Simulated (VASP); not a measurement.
# RuBrCl in VASP: a series of runs, part 2 of 2

VASP 6.6.1. The steps go on from the part before.

## Step 3: Single point, r2SCAN

The input, POSCAR:

```
RuBrCl
1.0
    3.6616474720      0.0000000000      0.0000000000
   -1.8308237360      3.1710797305      0.0000000000
    0.0000000000      0.0000000000     29.9556252544
Ru Cl Br
1 1 1
Direct
    0.0000000000      0.0000000000      0.3014584007
    0.3333333333      0.6666666667      0.3431505609
    0.6666666667      0.3333333333      0.2567242528
```

The input, INCAR.step1:

```
SYSTEM = RuBrCl
  ALGO = Normal
  DIPOL = 0.5 0.5 0.300
  EDIFF = 1E-4
  ENCUT = 520
  GGA = PE
  IDIPOL = 3
  ISMEAR = 0
  LASPH = .TRUE.
  LCHARG = .FALSE.
  LDIPOL = .TRUE.
  LREAL = .FALSE.
  LWAVE = .TRUE.
  NBANDS = 21
  NELM = 60
  PREC = Accurate
  SIGMA = 0.01
```

The input, INCAR.step2:

```
SYSTEM = RuBrCl
  ALGO = Normal
  DIPOL = 0.5 0.5 0.300
  EDIFF = 1E-6
  ENCUT = 520
  IDIPOL = 3
  ISIF = 2
  ISMEAR = 0
  ISTART = 1
  LASPH = .TRUE.
  LCHARG = .FALSE.
  LDIPOL = .TRUE.
  LMIXTAU = .TRUE.
  LREAL = .FALSE.
  LWAVE = .FALSE.
  METAGGA = R2SCAN
  NBANDS = 21
  NELM = 60
  PREC = Accurate
  SIGMA = 0.01
```

The input, KPOINTS:

```
k-points
0
G
  12 12 1
  0 0 0
```

Potentials or basis: VASP PAW PBE potentials, release 64 (Ru_pv, Cl, Br).

The run is started by

```console
$ cat potpaw_PBE.64/Ru_pv/POTCAR potpaw_PBE.64/Cl/POTCAR potpaw_PBE.64/Br/POTCAR > POTCAR
$ cp INCAR.step1 INCAR
$ mpirun -np 1 vasp_std > vasp.out
$ cp INCAR.step2 INCAR
$ mpirun -np 1 vasp_std > vasp.out
```

OUTCAR:

```text
SYSTEM = RuBrCl
   EDIFF = 1E-6
   ENCUT = 520
   ISIF = 2
   ISMEAR = 0
   ISTART = 1
   LASPH = .TRUE.
   LREAL = .FALSE.
   METAGGA = R2SCAN
   NELM = 60
   PREC = Accurate

 ion  position               nearest neighbor table
   1  0.000  0.000  0.301-   2 2.46   2 2.46   2 2.46   3 2.50   3 2.50   3 2.50
   2  0.333  0.667  0.343-   1 2.46   1 2.46   1 2.46
   3  0.667  0.333  0.257-   1 2.50   1 2.50   1 2.50

  LATTYP: Found a hexagonal cell.
 ALAT       =     3.6616474720
 C/A-ratio  =     8.1809145974

  Lattice vectors:

 A1 = (   3.6616474720,   0.0000000000,   0.0000000000)
 A2 = (  -1.8308237360,   3.1710797305,   0.0000000000)
 A3 = (   0.0000000000,   0.0000000000,  29.9556252544)

Analysis of symmetry for initial positions (statically):
=====================================================================
 Subroutine PRICEL returns:
 Original cell was already a primitive cell.

 Routine SETGRP: Setting up the symmetry group for a
 hexagonal supercell.

 Subroutine GETGRP returns: Found  6 space group operations
 (whereof  6 operations were pure point group operations)
 out of a pool of 24 trial point group operations.

The static configuration has the point symmetry C_3v.

Analysis of symmetry for dynamics (positions and initial velocities):
=====================================================================
 Subroutine PRICEL returns:
 Original cell was already a primitive cell.

 Routine SETGRP: Setting up the symmetry group for a
 hexagonal supercell.

 Subroutine GETGRP returns: Found  6 space group operations
 (whereof  6 operations were pure point group operations)
 out of a pool of 24 trial point group operations.

The dynamic configuration has the point symmetry C_3v.

 Subroutine INISYM returns: Found  6 space group operations
 (whereof  6 operations are pure point group operations),
 and found     1 'primitive' translations

----------------------------------------------------------------------------------------

                                     Primitive cell

  volume of cell :     347.8260

  direct lattice vectors                    reciprocal lattice vectors
     3.661647472  0.000000000  0.000000000     0.273101113  0.157675001  0.000000000
    -1.830823736  3.171079730  0.000000000     0.000000000  0.315350002  0.000000000
     0.000000000  0.000000000 29.955625254     0.000000000  0.000000000  0.033382712

  length of vectors
     3.661647472  3.661647472 29.955625254     0.315350002  0.315350002  0.033382712

  position of ions in fractional coordinates (direct lattice)
     0.000000000  0.000000000  0.301458401
     0.333333333  0.666666667  0.343150561
     0.666666667  0.333333333  0.256724253

  ion indices of the primitive-cell ions
   primitive index   ion index
                 1           1
                 2           2
                 3           3

----------------------------------------------------------------------------------------

 KPOINTS: k-points

Automatic generation of k-mesh.
 Grid dimensions read from file:
 generate k-points for:   12   12    1

 Generating k-lattice:

  Cartesian coordinates                     Fractional coordinates (reciprocal lattice)
     0.022758426  0.013139583  0.000000000     0.083333333  0.000000000  0.000000000
     0.000000000  0.026279167  0.000000000     0.000000000  0.083333333  0.000000000
     0.000000000  0.000000000  0.033382712     0.000000000  0.000000000  1.000000000

  Length of vectors
     0.026279167  0.026279167  0.033382712

  Shift w.r.t. Gamma in fractional coordinates (k-lattice)
     0.000000000  0.000000000  0.000000000

 Subroutine IBZKPT returns following result:
 ===========================================

 Found     19 irreducible k-points:

 Following reciprocal coordinates:
            Coordinates               Weight
  0.000000  0.000000  0.000000      1.000000
  0.083333 -0.000000  0.000000      6.000000
  0.166667 -0.000000  0.000000      6.000000
  0.250000 -0.000000  0.000000      6.000000
  0.333333 -0.000000  0.000000      6.000000
  0.416667 -0.000000  0.000000      6.000000
[... 11 lines left out ...]
  0.333333  0.250000  0.000000     12.000000
  0.333333  0.333333  0.000000      2.000000
   k-points           NKPTS =     19   k-points in BZ     NKDIM =     19   number of bands    NBANDS=     21
   number of dos      NEDOS =    301   number of ions     NIONS =      3
   total plane-waves  NPLWV = 175616
   dimension x,y,z NGX =    28 NGY =   28 NGZ =  224
   dimension x,y,z NGXF=    56 NGYF=   56 NGZF=  448
   ions per type =               1   1   1
   NGX,Y,Z   is equivalent  to a cutoff of  12.71, 12.71, 12.43 a.u.
   NGXF,Y,Z  is equivalent  to a cutoff of  25.43, 25.43, 24.86 a.u.
 SYSTEM =  RuBrCl
   PREC   = accura    normal or accurate (medium, high low for compatibility)
   ISTART =      1    job   : 0-new  1-cont  2-samecut
   ICHARG =      0    charge: 1-file 2-atom 10-const
   ISPIN  =      1    spin polarized calculation?
   LNONCOLLINEAR =      F non collinear calculations
   LSORBIT =      F    spin-orbit coupling
   LASPH  =      T    aspherical Exc in radial PAW
   ENCUT  =  520.0 eV  38.22 Ry    6.18 a.u.   6.81  6.81 55.70*2*pi/ulx,y,z
   NELM   =     60;   NELMIN=  2; NELMDL=  0     # of ELM steps
   EDIFF  = 0.1E-05   stopping-criterion for ELM
   LREAL  =      F    real-space projection
   EDIFFG = 0.1E-04   stopping-criterion for IOM
   NSW    =      0    number of steps for IOM
   IBRION =     -1    ionic relax: 0-MD 1-quasi-New 2-CG
   NFREE  =      0    steps in history (QN), initial steepest desc. (CG)
   ISIF   =      2    stress and relaxation
   ISYM   =      2    0-nonsym 1-usesym 2-fastsym
   POTIM  = 0.5000    time-step for ionic-motion
   TEBEG  =    0.0;   TEEND  =   0.0 temperature during run
   PSTRESS=    0.0 pullay stress
   NELECT =      28.0000    total number of electrons
   NUPDOWN=      -1.0000    fix difference up-down
   EMIN   =  10.00;   EMAX   =-10.00  energy-range for DOS
   EFERMI =   0.00;   METHOD = LEGACY
   ISMEAR =     0;   SIGMA  =   0.01  broadening in eV -4-tet -1-fermi 0-gaus
   EFERMI_NEDOS =   21; number of points for ismear=-14 and -15
   IALGO  =     38    algorithm
   IMIX   =      4    mixing-type and parameters
     AMIX     =   0.40;   BMIX     =  1.00
     AMIX_MAG =   1.60;   BMIX_MAG =  1.00
  volume/ion in A,a.u.               =     115.94       782.42
  Fermi-wavevector in a.u.,A,eV,Ry     =   0.706871  1.335792  6.798376  0.499667
  Thomas-Fermi vector in A             =   1.792767
   LORBIT       =      0    0 simple, 1 ext, 2 COOP (PROOUT), +10 PAW based schemes
   METAGGA = R2SCAN    functional components
   LHFCALC =     F    Hartree Fock is set to
   AEXX    =    0.0000 exact exchange contribution
   IVDW    =     0    specifies the selected vdW correction
   LEPSILON=     F    determine dielectric tensor
   LRPA    =     F    only Hartree local field effects (RPA)
 non-spin polarized calculation
 Gauss-broadening in eV      SIGMA  =   0.01
  energy-cutoff  :      520.00
  volume of cell :      347.83
 maximum number of plane-waves:      9402
 NGX is ok and might be reduce to    28
   NGX = 13   NGY = 13   NGZ =111

 number of electron      28.0000002 magnetization

 dipolmoment           0.000000      0.000000      0.042497 electrons x Angstroem

 Free energy of the ion-electron system (eV)
  ---------------------------------------------------
  ext. energy  EPLUGINS =         0.00000000
  ---------------------------------------------------
  free energy    TOTEN  =       -45.84131295 eV

  energy without entropy =      -45.84131295  energy(sigma->0) =      -45.84131295

 E-fermi :  -3.2733     XC(G=0):  -2.1370

 val. band max:       -3.3760834060   @ k =   0.2500  -0.0000   0.0000
 cond. band min:      -1.7587916394   @ k =   0.2500  -0.0000   0.0000
 fundamental gap:      1.6172917667
 Fermi energy:        -3.2732760438

 k-point     1 :       0.0000    0.0000    0.0000
  band No.  band energies     occupation
      1     -46.5218      2.00000
      2     -46.5218      2.00000
      3     -46.4656      2.00000
      4     -20.9074      2.00000
      5     -19.9290      2.00000
      6      -9.5486      2.00000
[... 430 lines left out ...]
      5     -19.8948      2.00000
      6      -9.3108      2.00000
[... 13 lines left out ...]
     20       5.4361      0.00000
     21       5.7086      0.00000

------------------------ aborting loop because EDIFF is reached ----------------------------------------

 vacuum level on the upper side and lower side of the slab       (xc-potential included)         0.323        -0.328

  FORCE on cell =-STRESS in cart. coord.  units (eV):
  Direction    XX          YY          ZZ          XY          YZ          ZX
  --------------------------------------------------------------------------------------
  -------------------------------------------------------------------------------------
  Total        0.0578379      0.0578379      0.0288970      0.0000000      0.0000000      0.0000000
  in kB        0.2664166      0.2664166      0.1331071      0.0000000      0.0000000      0.0000000
  external PRESSURE =       0.2219801 kB  Pullay stress =       0.0000000 kB

 VOLUME and BASIS-vectors are now :
 -----------------------------------------------------------------------------
  energy-cutoff  :      520.00
  volume of cell :      347.83
      direct lattice vectors                 reciprocal lattice vectors
     3.661647472  0.000000000  0.000000000     0.273101113  0.157675001  0.000000000
    -1.830823736  3.171079730  0.000000000     0.000000000  0.315350002  0.000000000
     0.000000000  0.000000000 29.955625254     0.000000000  0.000000000  0.033382712

 POSITION                                       TOTAL-FORCE (eV/Angst)
 -----------------------------------------------------------------------------------
      0.00000      0.00000      9.03037        -0.000000      0.000000     -0.006814
     -0.00000      2.11405     10.27929         0.000000     -0.000000      0.026153
      1.83082      1.05703      7.69034         0.000000     -0.000000     -0.019339
 -----------------------------------------------------------------------------------
    total drift:                                0.000000      0.000000      0.000126

  FREE ENERGIE OF THE ION-ELECTRON SYSTEM (eV)
  ---------------------------------------------------
  free  energy   TOTEN  =       -45.8413129508 eV

  energy  without entropy=      -45.8413129508  energy(sigma->0) =      -45.84131295

 vacuum level on the upper side and lower side of the slab         2.172         1.509
```

Wall time 16 min (1 thread of Oxide Virtual Turin-like, shared host); peak memory 0.52 GiB.

Results:

* Free energy: -45.8413 eV
* Largest force: 0.026 eV/Å
* Band gap on the k mesh: 1.62 eV

Forces in eV/Å, atoms in the order of the input:
```
Ru   0.000  0.000 -0.007
Cl   0.000  0.000  0.026
Br   0.000  0.000 -0.019
```

Caveat: the PAW data sets were made with another functional, which shifts forces and pressure a little.
